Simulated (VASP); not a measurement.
A run of VASP 6.6.1 is set up as follows.

INCAR

```
ALGO = Fast
EDIFF = 1E-6
ENCUT = 520
GGA = PE
ISIF = 2
ISMEAR = 0
LASPH = T
LCHARG = F
LREAL = F
LWAVE = F
NBANDS = 52
NELM = 60
PREC = Accurate
SIGMA = 0.1
```

File KPOINTS:

```
k-points
0
Gamma
  6 6 8
```

File POSCAR:

```
BiPb2
1.0
    6.8091952788      0.0000000000      0.0000000000
    0.0000000000      6.8091952788      0.0000000000
    0.0000000000      0.0000000000      5.5365346334
Bi Pb
2 4
Direct
    0.0000000000      0.0000000000      0.0000000000
    0.5000000000      0.5000000000      0.5000000000
    0.3226391822      0.3226391822      0.0000000000
    0.1773608178      0.8226391822      0.5000000000
    0.6773608178      0.6773608178      0.0000000000
    0.8226391822      0.1773608178      0.5000000000
```

Potentials or basis: VASP PAW PBE potentials, release 64 (Bi_d, Pb_d).

Launch:

```bash
$ cat potpaw_PBE.64/Bi_d/POTCAR potpaw_PBE.64/Pb_d/POTCAR > POTCAR
$ mpirun -np 1 vasp_std > vasp.out
```

Problem. Predict the band gap on the k mesh.

Solution. Zero (bands 43 and 44 overlap by 1.44 eV).

Problem. What does it give for the pressure?

Solution. 0.0 GPa.

Caveat: spin-orbit coupling is left out, which moves the levels of the heavy elements.

Timing: the PBE single point behind this (6 atoms in its input) took 16 min (wall time) on one MPI rank of Intel Xeon Platinum 8488C (Sapphire Rapids). The host was shared with other jobs.
